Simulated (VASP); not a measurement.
Runs of VASP 6.6.1 on RaSi2. The structure is that of space group P6/mmm (No. 191), or close to it. The cells are those of the table. 

| task | cell | gap on the mesh (eV) | pressure (GPa) |
| --- | --- | --- | --- |
| single point | a = 4.263, b = 4.263, c = 5.242 Å, angles 90.0, 90.0, 120.0°, 3 atoms | none | -2.9 |
| single point | a = 4.412, b = 4.412, c = 5.424 Å, angles 90.0, 90.0, 120.0°, 3 atoms | none | -6.2 |
| relaxation of shape and atoms at fixed volume | relaxed from a = 4.263, b = 4.263, c = 5.242 Å, angles 90.0, 90.0, 120.0°, 3 atoms | none | -2.9 |
| single point | a = 4.500, b = 4.500, c = 5.488 Å, angles 90.0, 90.0, 120.0°, 3 atoms | none | (a) |
| relaxation of shape and atoms at fixed volume | relaxed from a = 4.191, b = 4.191, c = 5.153 Å, angles 90.0, 90.0, 120.0°, 3 atoms | none | -0.4 |
| single point | a = 4.337, b = 4.337, c = 5.332 Å, angles 90.0, 90.0, 120.0°, 3 atoms | none | (b) |
| single point | a = 4.688, b = 4.688, c = 5.603 Å, angles 90.0, 90.0, 120.0°, 3 atoms | none | -7.8 |
| single point | a = 4.608, b = 4.608, c = 5.508 Å, angles 90.0, 90.0, 120.0°, 3 atoms | none | -7.5 |

Alike in all rows: level PBEsol; potentials or basis VASP PAW PBE potentials, release 64 (Ra_sv, Si); no spin polarisation; k mesh 4 × 4 × 4; cutoff (eV) 500; smearing gaussian 0.05 eV.

Q: Estimate the missing entries.

A: (a) -7.2; (b) -4.8.

Caveats: all runs use coarse meshes; the PAW data sets were made with another functional, which shifts forces and pressure a little; spin-orbit coupling is left out, which moves the levels of the heavy elements.

A k mesh can miss the band edges, and the runs leave out spin-orbit coupling on Ra.

A gap of «none» marks levels without a gap at the run's occupations.

Wall-clock times with 3 atoms in the input: PBEsol cell relaxation (2 runs), 10 s each; PBEsol single point (6 runs), 11 to 14 s each. They ran on one MPI rank of Intel Xeon Platinum 8559C (Emerald Rapids). Launch command: `mpirun -np 1 vasp_std > vasp.out`. Each time covers all that its run computed. The hosts were shared with other jobs, which can slow a run.
